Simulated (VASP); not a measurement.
## Re: single point with LDA

Crystal: Re.

```
Re
1.0
    -1.54319    1.54319    1.54319
     1.54319   -1.54319    1.54319
     1.54319    1.54319   -1.54319
Re
1
Direct
  0.00000 0.00000 0.00000
```

This isn't the form of Re at room conditions, which is hcp.

```yaml
Program: VASP 6.6.1
Task: single point
Functional: LDA
Potentials_or_basis: VASP PAW LDA potentials, release 64 (Re)
Cutoff: 600 eV
k_mesh: 8 × 8 × 8
Occupations: gaussian, width 0.1 eV
Spin: no spin polarisation
Dipole_correction: no
Further_INCAR_settings: ALGO = Normal; EDIFF = 1e-06; NBANDS = 10
```

* Pressure: -5.2 GPa
* Band gap on the k mesh: zero (an odd number of electrons rules out a gap without spin polarisation)

Levels at points of the mesh, in eV from the Fermi level:
| k point | band 1 | band 2 | band 3 | band 4 | band 5 | band 6 | band 7 |
| --- | --- | --- | --- | --- | --- | --- | --- |
| (0.00, 0.00, 0.00) | -10.67 | -2.67 | -2.67 | -2.67 | 0.78 | 0.78 | 15.65 |
| (0.50, 0.00, 0.00) | -7.48 | -4.95 | 0.15 | 0.68 | 1.56 | 4.61 | 10.19 |
| (0.50, 0.50, 0.50) | -7.14 | -7.14 | 3.66 | 3.66 | 3.66 | 8.14 | 8.14 |

Run time: 4.3 s on 1 thread of Intel Xeon 8481C, on a shared host, peak memory 0.13 GiB.

Caveat: the cell stands under tension; spin-orbit coupling is left out, which moves the levels of the heavy elements.
